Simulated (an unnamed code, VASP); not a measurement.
## CuO: VASP beside the unnamed code

```xyz
8
Lattice="3.2880 0.0000 0.0000 -1.6440 2.8475 0.0000 0.0000 0.0000 10.7700" Properties=species:S:1:pos:R:3 pbc="T T T"
Cu    1.6440    0.9492    0.0000
Cu    0.0000    1.8983    2.6925
Cu    1.6440    0.9492    5.3850
Cu    0.0000    1.8983    8.0775
O     1.6440    0.9492    3.3667
O     0.0000    1.8983    0.6742
O     1.6440    0.9492    8.7517
O     0.0000    1.8983    6.0592
```

Alike in both runs: task single point; functional LDA; k mesh 7 × 7 × 2; occupations gaussian, width 0.05 eV; collinear spin; Hubbard terms Cu d U = 1.0 eV.

|  | VASP | unnamed code |
| --- | --- | --- |
| version | VASP 6.6.1 | unnamed code |
| potentials or method | VASP PAW LDA potentials, release 64 (Cu, O) | scalar-relativistic, plane waves, PAW |
| plane-wave cutoff (eV) | 600 | 420 |
| valence electrons in the cell | 68 | 100 |

```csv
,VASP,unnamed code,unnamed code less VASP
gap on the k mesh at the Fermi level (eV),none,none,-
pressure (GPa),-19.7,-19.3,+0.40
rms of the force components (eV/Å),0.040,0.042,+0.0023
net moment per atom (μB),0.33,0.34,+0.006
size of the moment on the site where the two differ most (μB),0.23,0.26,+0.023
```

LDA's correlation is that of Perdew and Zunger in VASP and of Perdew and Wang (1992) in the unnamed code. Site moments also hang on the region over which each program counts them. The programs project onto different local orbitals, so the same U acts differently, and such runs can settle in different states. A gap of «none» marks a metal or a gap that the smearing closes. VASP's potentials hold 68 valence electrons a cell and the unnamed code's 100, so a difference there can come from the potentials and not from the codes. The unnamed code's warnings: filled band counts differ across k points, stress scf threshold loose.

Run times:

- unnamed code: 17 s of wall time on 4 threads of an Intel Xeon 6975P-C (Granite Rapids), started by `dft run input.yaml --threads 4 --pin off --max-ram 6144MiB --backend cpu --events-out ev --progress --plain --runs-dir out`.

Each time is that of a single run on a shared host, so it is rough. A run may also have computed things that aren't shown. The unnamed code was a development build.
